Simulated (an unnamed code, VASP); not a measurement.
Two plane-wave programs on Si7Ge

```
CELL_PARAMETERS angstrom
5.45918 0.00000 0.00000
0.00000 5.45918 0.00000
0.00000 0.00000 5.45918
ATOMIC_POSITIONS crystal
Si 0.25260 0.25260 0.25947
Si 0.00000 0.50000 0.50687
Si 0.50000 0.50000 0.00687
Si 0.50000 0.00000 0.50687
Si 0.74740 0.25260 0.75427
Si 0.74740 0.74740 0.25947
Si 0.25260 0.74740 0.75427
Ge 0.00000 0.00000 0.00000
```

Change from the starting cell: all Si atoms moved +0.037 Å, as atom 1 along Cartesian [0 0 1].

Alike in both runs: task single point; functional PBEsol; k mesh 6 × 6 × 6; occupations gaussian, width 0.03 eV; no spin polarisation.

```csv
,VASP,unnamed code
version,VASP 6.6.1,unnamed code
potentials or method,"VASP PAW PBE potentials, release 64 (Si, Ge_d)","scalar-relativistic, plane waves, PAW"
plane-wave cutoff (eV),520,420
valence electrons in the cell,42,42
```

```tsv
	VASP	unnamed code	unnamed code less VASP
gap on the k mesh at the Fermi level (eV)	0.23	0.24	+0.005
least direct gap on the mesh (eV)	0.23	0.24	+0.005
pressure (GPa)	0.1	0.0	-0.06
traceless stress, the component that is largest in VASP (GPa)	-0.37	-0.37	-0.002
rms of the force components (eV/Å)	0.120	0.120	+0.0002
```

VASP's potentials were made for PBE, not for PBEsol. Atom by atom the forces differ by 0.003 eV/Å (rms over components).

Run times:

- unnamed code: 6.2 s of wall time on 2 threads of an Intel Xeon 6975P-C (Granite Rapids), started by `dft run input.yaml --threads 2 --pin off --max-ram 5120MiB --backend cpu --events-out ev --progress --plain --runs-dir out`.

Each time is that of a single run on a host shared with other jobs, which can slow it. A run may also have computed things that aren't shown. The unnamed code was a development build.
